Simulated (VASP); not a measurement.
# BN (P6_3mc) in VASP: further runs

Aim: see how the results for BN move with the level of theory and the settings. Levels: r2SCAN, LDA. Tasks: single point.

All numbers are computed with VASP 6.6.1; they aren't measurements. Logs are shortened: lines on timing, memory, paths and dates and some standing lists are left out, and cuts for length are marked.

## (1) The cell of the first run

The structure is hexagonal, space group P6_3mc (No. 186). Conventional cell: a = 2.544 Å, b = 2.544 Å, c = 4.208 Å, α = 90.00°, β = 90.00°, γ = 120.00°. B (site symmetry 3m) has 4 N at 1.56 to 1.58 Å within 2.1 Å. N (site symmetry 3m) has 4 B at 1.56 to 1.58 Å within 2.1 Å.

## (2) Single point, r2SCAN

Contents of POSCAR:

```
BN
1.0
    2.5439500013      0.0000000000      0.0000000000
   -1.2719750007      2.2031253271      0.0000000000
    0.0000000000      0.0000000000      4.2078153363
B N
2 2
Direct
    0.3333333333      0.6666666667      0.0002034648
    0.6666666667      0.3333333333      0.5002034648
    0.3333333333      0.6666666667      0.3747965352
    0.6666666667      0.3333333333      0.8747965352
```

Contents of INCAR.step1:

```
SYSTEM = BN
PREC = Accurate
ENCUT = 660
ISMEAR = 0
SIGMA = 0.01
LREAL = .False.
LASPH = .True.
NELM = 120
NBANDS = 16
GGA = PE
ALGO = Normal
EDIFF = 1E-5
LWAVE = .True.
LCHARG = .False.
GGA_COMPAT = .False.
```

Contents of INCAR.step2:

```
SYSTEM = BN
PREC = Accurate
ENCUT = 660
EDIFF = 1E-6
ISMEAR = 0
SIGMA = 0.01
LREAL = .False.
LASPH = .True.
NELM = 120
ALGO = Normal
ISIF = 2
LWAVE = .False.
LCHARG = .False.
METAGGA = R2SCAN
LMIXTAU = .True.
NBANDS = 16
ISTART = 1
GGA_COMPAT = .False.
```

Contents of KPOINTS:

```
regular mesh
0
Gamma
  6 6 4
  0 0 0
```

Potentials or basis: VASP PAW PBE potentials, release 64 (B, N).

Launch:

```console
> cat potpaw_PBE.64/B/POTCAR potpaw_PBE.64/N/POTCAR > POTCAR
> cp INCAR.step1 INCAR
> mpirun -np 1 vasp_std > vasp.out
> cp INCAR.step2 INCAR
> mpirun -np 1 vasp_std > vasp.out
```

OUTCAR:

```text
SYSTEM = BN
   PREC = Accurate
   ENCUT = 660
   EDIFF = 1E-6
   ISMEAR = 0
   LREAL = .False.
   LASPH = .True.
   NELM = 120
   ISIF = 2
   METAGGA = R2SCAN
   ISTART = 1

 ion  position               nearest neighbor table
   1  0.333  0.667  0.000-   4 1.56   4 1.56   4 1.56   3 1.58
   2  0.667  0.333  0.500-   3 1.56   3 1.56   3 1.56   4 1.58
   3  0.333  0.667  0.375-   2 1.56   2 1.56   2 1.56   1 1.58
   4  0.667  0.333  0.875-   1 1.56   1 1.56   1 1.56   2 1.58

  LATTYP: Found a hexagonal cell.
 ALAT       =     2.5439500013
 C/A-ratio  =     1.6540479703

  Lattice vectors:

 A1 = (   2.5439500013,   0.0000000000,   0.0000000000)
 A2 = (  -1.2719750007,   2.2031253271,   0.0000000000)
 A3 = (   0.0000000000,   0.0000000000,   4.2078153363)

Analysis of symmetry for initial positions (statically):
=====================================================================
 Subroutine PRICEL returns:
 Original cell was already a primitive cell.

 Routine SETGRP: Setting up the symmetry group for a
 hexagonal supercell.

 Subroutine GETGRP returns: Found 12 space group operations
 (whereof  6 operations were pure point group operations)
 out of a pool of 24 trial point group operations.

The static configuration has the point symmetry C_3v.
 The point group associated with its full space group is C_6v.

Analysis of symmetry for dynamics (positions and initial velocities):
=====================================================================
 Subroutine PRICEL returns:
 Original cell was already a primitive cell.

 Routine SETGRP: Setting up the symmetry group for a
 hexagonal supercell.

 Subroutine GETGRP returns: Found 12 space group operations
 (whereof  6 operations were pure point group operations)
 out of a pool of 24 trial point group operations.

The dynamic configuration has the point symmetry C_3v.
 The point group associated with its full space group is C_6v.

 Subroutine INISYM returns: Found 12 space group operations
 (whereof  6 operations are pure point group operations),
 and found     1 'primitive' translations

----------------------------------------------------------------------------------------

                                     Primitive cell

  volume of cell :      23.5833

  direct lattice vectors                    reciprocal lattice vectors
     2.543950001  0.000000000  0.000000000     0.393089487  0.226950321  0.000000000
    -1.271975001  2.203125327  0.000000000     0.000000000  0.453900642  0.000000000
     0.000000000  0.000000000  4.207815336     0.000000000  0.000000000  0.237653015

  length of vectors
     2.543950001  2.543950001  4.207815336     0.453900642  0.453900642  0.237653015

  position of ions in fractional coordinates (direct lattice)
     0.333333333  0.666666667  0.000203465
     0.666666667  0.333333333  0.500203465
     0.333333333  0.666666667  0.374796535
     0.666666667  0.333333333  0.874796535

  ion indices of the primitive-cell ions
   primitive index   ion index
                 1           1
                 2           2
                 3           3
                 4           4

----------------------------------------------------------------------------------------

 KPOINTS: regular mesh

Automatic generation of k-mesh.
 Grid dimensions read from file:
 generate k-points for:    6    6    4

 Generating k-lattice:

  Cartesian coordinates                     Fractional coordinates (reciprocal lattice)
     0.065514914  0.037825053  0.000000000     0.166666667  0.000000000  0.000000000
     0.000000000  0.075650107  0.000000000     0.000000000  0.166666667  0.000000000
     0.000000000  0.000000000  0.059413254     0.000000000  0.000000000  0.250000000

  Length of vectors
     0.075650107  0.075650107  0.059413254

  Shift w.r.t. Gamma in fractional coordinates (k-lattice)
     0.000000000  0.000000000  0.000000000

 Subroutine IBZKPT returns following result:
 ===========================================

 Found     21 irreducible k-points:

 Following reciprocal coordinates:
            Coordinates               Weight
  0.000000  0.000000  0.000000      1.000000
  0.166667  0.000000  0.000000      6.000000
  0.333333 -0.000000  0.000000      6.000000
  0.500000 -0.000000  0.000000      3.000000
  0.166667  0.166667  0.000000      6.000000
  0.333333  0.166667  0.000000     12.000000
[... 13 lines left out ...]
  0.333333  0.166667  0.500000     12.000000
  0.333333  0.333333  0.500000      2.000000
   k-points           NKPTS =     21   k-points in BZ     NKDIM =     21   number of bands    NBANDS=     16
   number of dos      NEDOS =    301   number of ions     NIONS =      4
   total plane-waves  NPLWV =  20736
   dimension x,y,z NGX =    24 NGY =   24 NGZ =   36
   dimension x,y,z NGXF=    48 NGYF=   48 NGZF=   72
   ions per type =               2   2
   NGX,Y,Z   is equivalent  to a cutoff of  15.68, 15.68, 14.22 a.u.
   NGXF,Y,Z  is equivalent  to a cutoff of  31.37, 31.37, 28.45 a.u.
 SYSTEM =  BN
   PREC   = accura    normal or accurate (medium, high low for compatibility)
   ISTART =      1    job   : 0-new  1-cont  2-samecut
   ICHARG =      0    charge: 1-file 2-atom 10-const
   ISPIN  =      1    spin polarized calculation?
   LNONCOLLINEAR =      F non collinear calculations
   LSORBIT =      F    spin-orbit coupling
   LASPH  =      T    aspherical Exc in radial PAW
   ENCUT  =  660.0 eV  48.51 Ry    6.96 a.u.   5.33  5.33  8.81*2*pi/ulx,y,z
   NELM   =    120;   NELMIN=  2; NELMDL=  0     # of ELM steps
   EDIFF  = 0.1E-05   stopping-criterion for ELM
   LREAL  =      F    real-space projection
   EDIFFG = 0.1E-04   stopping-criterion for IOM
   NSW    =      0    number of steps for IOM
   IBRION =     -1    ionic relax: 0-MD 1-quasi-New 2-CG
   NFREE  =      0    steps in history (QN), initial steepest desc. (CG)
   ISIF   =      2    stress and relaxation
   ISYM   =      2    0-nonsym 1-usesym 2-fastsym
   POTIM  = 0.5000    time-step for ionic-motion
   TEBEG  =    0.0;   TEEND  =   0.0 temperature during run
   PSTRESS=    0.0 pullay stress
   NELECT =      16.0000    total number of electrons
   NUPDOWN=      -1.0000    fix difference up-down
   EMIN   =  10.00;   EMAX   =-10.00  energy-range for DOS
   EFERMI =   0.00;   METHOD = LEGACY
   ISMEAR =     0;   SIGMA  =   0.01  broadening in eV -4-tet -1-fermi 0-gaus
   EFERMI_NEDOS =   21; number of points for ismear=-14 and -15
   IALGO  =     38    algorithm
   IMIX   =      4    mixing-type and parameters
     AMIX     =   0.40;   BMIX     =  1.00
     AMIX_MAG =   1.60;   BMIX_MAG =  1.00
  volume/ion in A,a.u.               =       5.90        39.79
  Fermi-wavevector in a.u.,A,eV,Ry     =   1.438512  2.718393 28.154745  2.069315
  Thomas-Fermi vector in A             =   2.557470
   LORBIT       =      0    0 simple, 1 ext, 2 COOP (PROOUT), +10 PAW based schemes
   METAGGA = R2SCAN    functional components
   LHFCALC =     F    Hartree Fock is set to
   AEXX    =    0.0000 exact exchange contribution
   IVDW    =     0    specifies the selected vdW correction
   LEPSILON=     F    determine dielectric tensor
   LRPA    =     F    only Hartree local field effects (RPA)
 non-spin polarized calculation
 Gauss-broadening in eV      SIGMA  =   0.01
  energy-cutoff  :      660.00
  volume of cell :       23.58
 maximum number of plane-waves:       930
 NGX is ok and might be reduce to    24
   NGX = 11   NGY = 11   NGZ = 17

 number of electron      16.0000001 magnetization

 Free energy of the ion-electron system (eV)
  ---------------------------------------------------
  ext. energy  EPLUGINS =         0.00000000
  ---------------------------------------------------
  free energy    TOTEN  =       -38.26834500 eV

  energy without entropy =      -38.26834500  energy(sigma->0) =      -38.26834500

 E-fermi :   7.5031     XC(G=0): -13.6446

 val. band max:        7.4271578801   @ k =   0.0000   0.0000   0.0000
 cond. band min:      13.1446550640   @ k =   0.3333   0.3333   0.0000
 fundamental gap:      5.7174971838
 Fermi energy:         7.5030517124

 k-point     1 :       0.0000    0.0000    0.0000
  band No.  band energies     occupation
      1     -14.0654      2.00000
      2      -9.8253      2.00000
      3      -3.9043      2.00000
      4       5.2166      2.00000
      5       5.2166      2.00000
      6       7.1563      2.00000
[... 8 lines left out ...]
     15      20.1935      0.00000
     16      24.8707      0.00000

 k-point     2 :       0.1667    0.0000    0.0000
  band No.  band energies     occupation
      1     -13.4440      2.00000
      2      -9.3638      2.00000
      3      -3.2879      2.00000
      4       2.7519      2.00000
      5       4.2313      2.00000
      6       5.3329      2.00000
[... 8 lines left out ...]
     15      21.9013      0.00000
     16      23.7957      0.00000

 k-point     3 :       0.3333   -0.0000    0.0000
  band No.  band energies     occupation
      1     -11.6944      2.00000
      2      -8.3855      2.00000
      3      -1.5755      2.00000
      4      -1.1328      2.00000
      5       1.6213      2.00000
      6       2.8037      2.00000
[... 8 lines left out ...]
     15      24.3718      0.00000
     16      25.0693      0.00000

 k-point     4 :       0.5000   -0.0000    0.0000
  band No.  band energies     occupation
      1      -9.8821      2.00000
      2      -8.5245      2.00000
      3      -2.4791      2.00000
      4      -0.7324      2.00000
      5       0.2191      2.00000
      6       2.2334      2.00000
[... 8 lines left out ...]
     15      25.1028      0.00000
     16      26.6106      0.00000

 k-point     5 :       0.1667    0.1667    0.0000
  band No.  band energies     occupation
      1     -12.2511      2.00000
      2      -8.6057      2.00000
      3      -2.1091      2.00000
      4       0.5272      2.00000
      5       1.5125      2.00000
      6       3.6146      2.00000
[... 8 lines left out ...]
     15      24.0732      0.00000
     16      24.3114      0.00000

 k-point     6 :       0.3333    0.1667    0.0000
  band No.  band energies     occupation
      1     -10.2077      2.00000
      2      -8.1336      2.00000
      3      -1.8761      2.00000
      4      -0.3135      2.00000
      5       0.0753      2.00000
      6       1.1699      2.00000
[... 8 lines left out ...]
     15      24.4846      0.00000
     16      25.1145      0.00000
[... 210 lines left out ...]
 k-point    18 :       0.5000   -0.0000    0.5000
  band No.  band energies     occupation
      1      -9.1088      2.00000
      2      -9.1088      2.00000
      3      -3.0011      2.00000
      4      -3.0011      2.00000
      5       3.5035      2.00000
      6       3.5035      2.00000
[... 8 lines left out ...]
     15      25.0622      0.00000
     16      25.0622      0.00000

 k-point    19 :       0.1667    0.1667    0.5000
  band No.  band energies     occupation
      1     -10.8768      2.00000
      2     -10.8768      2.00000
      3       0.4804      2.00000
      4       0.4804      2.00000
      5       2.9548      2.00000
      6       2.9548      2.00000
[... 8 lines left out ...]
     15      23.2288      0.00000
     16      23.2288      0.00000

 k-point    20 :       0.3333    0.1667    0.5000
  band No.  band energies     occupation
      1      -9.2267      2.00000
      2      -9.2267      2.00000
      3      -2.0443      2.00000
      4      -2.0443      2.00000
      5       1.6490      2.00000
      6       1.6490      2.00000
[... 8 lines left out ...]
     15      24.8044      0.00000
     16      24.8044      0.00000

 k-point    21 :       0.3333    0.3333    0.5000
  band No.  band energies     occupation
      1      -8.4941      2.00000
      2      -8.4941      2.00000
      3      -1.8047      2.00000
      4      -1.8047      2.00000
      5      -0.5668      2.00000
      6      -0.5668      2.00000
[... 8 lines left out ...]
     15      25.2932      0.00000
     16      25.2932      0.00000

------------------------ aborting loop because EDIFF is reached ----------------------------------------

  FORCE on cell =-STRESS in cart. coord.  units (eV):
  Direction    XX          YY          ZZ          XY          YZ          ZX
  --------------------------------------------------------------------------------------
  -------------------------------------------------------------------------------------
  Total        0.1826780      0.1826780      0.1633200     -0.0000000      0.0000000      0.0000000
  in kB       12.4105893     12.4105893     11.0954640     -0.0000000      0.0000000      0.0000000
  external PRESSURE =      11.9722142 kB  Pullay stress =       0.0000000 kB

 VOLUME and BASIS-vectors are now :
 -----------------------------------------------------------------------------
  energy-cutoff  :      660.00
  volume of cell :       23.58
      direct lattice vectors                 reciprocal lattice vectors
     2.543950001  0.000000000  0.000000000     0.393089487  0.226950321  0.000000000
    -1.271975001  2.203125327  0.000000000     0.000000000  0.453900642  0.000000000
     0.000000000  0.000000000  4.207815336     0.000000000  0.000000000  0.237653015

 POSITION                                       TOTAL-FORCE (eV/Angst)
 -----------------------------------------------------------------------------------
     -0.00000      1.46875      0.00086        -0.000000      0.000000     -0.001996
      1.27198      0.73438      2.10476         0.000000     -0.000000     -0.001996
     -0.00000      1.46875      1.57707        -0.000000      0.000000      0.001996
      1.27198      0.73438      3.68098         0.000000      0.000000      0.001996
 -----------------------------------------------------------------------------------
    total drift:                               -0.000000      0.000000      0.000540

  FREE ENERGIE OF THE ION-ELECTRON SYSTEM (eV)
  ---------------------------------------------------
  free  energy   TOTEN  =       -38.2683449973 eV

  energy  without entropy=      -38.2683449973  energy(sigma->0) =      -38.26834500
```

It took 49 s on 1 thread of Intel Xeon (Emerald Rapids), shared host; peak memory 0.15 GiB.

Results:

```yaml
Free_energy: -38.2683 eV
Pressure: 1.2 GPa
Band_gap_on_the_k_mesh: 5.72 eV (least direct gap 8.99 eV)
```

Stress tensor (GPa, compression positive):
```
1.24 0.00 0.00
0.00 1.24 0.00
0.00 0.00 1.11
```

Levels at points of the mesh, in eV from the valence-band top:
```csv
k point,band 5,band 6,band 7,band 8,band 9,band 10,band 11,band 12
"(0.00, 0.00, 0.00)",-2.21,-0.27,0.00,0.00,9.07,9.07,9.31,10.22
"(0.50, 0.00, 0.00)",-7.21,-5.19,-4.53,-2.20,7.30,8.60,11.38,12.23
"(0.00, 0.00, 0.50)",-1.22,-1.22,-1.22,-1.22,10.25,10.25,10.69,10.69
"(0.50, 0.00, 0.50)",-3.92,-3.92,-3.73,-3.73,7.20,7.20,10.72,10.72
```

Caveat: the k points lie up to 0.48 Å⁻¹ apart; the structure was generated, so it needn't be the stable form of BN; the PAW data sets were made with another functional, which shifts forces and pressure a little. A k mesh can miss the band edges.

## (3) Single point, r2SCAN

POSCAR is that of step 2.

Contents of INCAR.step1:

```
ALGO = Normal ; EDIFF = 1E-5
ENCUT = 660 ; GGA = PE
GGA_COMPAT = False ; ISMEAR = 0
LASPH = True ; LCHARG = False
LREAL = False ; LWAVE = True
NBANDS = 16 ; NELM = 120
PREC = Accurate ; SIGMA = 0.01
```

Contents of INCAR.step2:

```
ALGO = Normal ; EDIFF = 1E-6
ENCUT = 660 ; GGA_COMPAT = False
ISIF = 2 ; ISMEAR = 0
ISTART = 1 ; LASPH = True
LCHARG = False ; LMIXTAU = True
LREAL = False ; LWAVE = False
METAGGA = R2SCAN ; NBANDS = 16
NELM = 120 ; PREC = Accurate
SIGMA = 0.01
```

Contents of KPOINTS:

```
k-points
0
Gamma
  6 6 2
```

Potentials or basis: VASP PAW PBE potentials, release 64 (B, N).

Launch:

```console
> cat potpaw_PBE.64/B/POTCAR potpaw_PBE.64/N/POTCAR > POTCAR
> cp INCAR.step1 INCAR
> mpirun -np 1 vasp_std > vasp.out
> cp INCAR.step2 INCAR
> mpirun -np 1 vasp_std > vasp.out
```

It took 55 s on 1 thread of Intel Xeon 8481C, shared host; peak memory 0.15 GiB.

Results (log left out):

```
Free energy            : -38.2704 eV
Pressure               : 1.3 GPa
Largest force          : 0.043 eV/Å
Band gap on the k mesh : 5.72 eV (least direct gap 8.99 eV)
```

Forces in eV/Å, atoms in the order of the input:
```
B    0.000  0.000 -0.043
B    0.000  0.000 -0.043
N    0.000  0.000  0.043
N    0.000  0.000  0.043
```

Stress tensor (GPa, compression positive):
```
1.20 0.00 0.00
0.00 1.20 0.00
0.00 0.00 1.52
```

Levels at points of the mesh, in eV from the valence-band top:
```tsv
k point	band 5	band 6	band 7	band 8	band 9	band 10	band 11	band 12
(0.00, 0.00, 0.00)	-2.21	-0.27	0.00	0.00	9.07	9.07	9.31	10.22
(0.50, 0.00, 0.00)	-7.21	-5.19	-4.54	-2.20	7.30	8.60	11.37	12.23
(0.00, 0.00, 0.50)	-1.22	-1.22	-1.22	-1.22	10.25	10.25	10.68	10.68
(0.50, 0.00, 0.50)	-3.92	-3.92	-3.73	-3.73	7.20	7.20	10.72	10.72
```

Caveat: the k points lie up to 0.75 Å⁻¹ apart; the structure was generated, so it needn't be the stable form of BN; the PAW data sets were made with another functional, which shifts forces and pressure a little. A k mesh can miss the band edges.

(Part 1 of 2 ends here.)
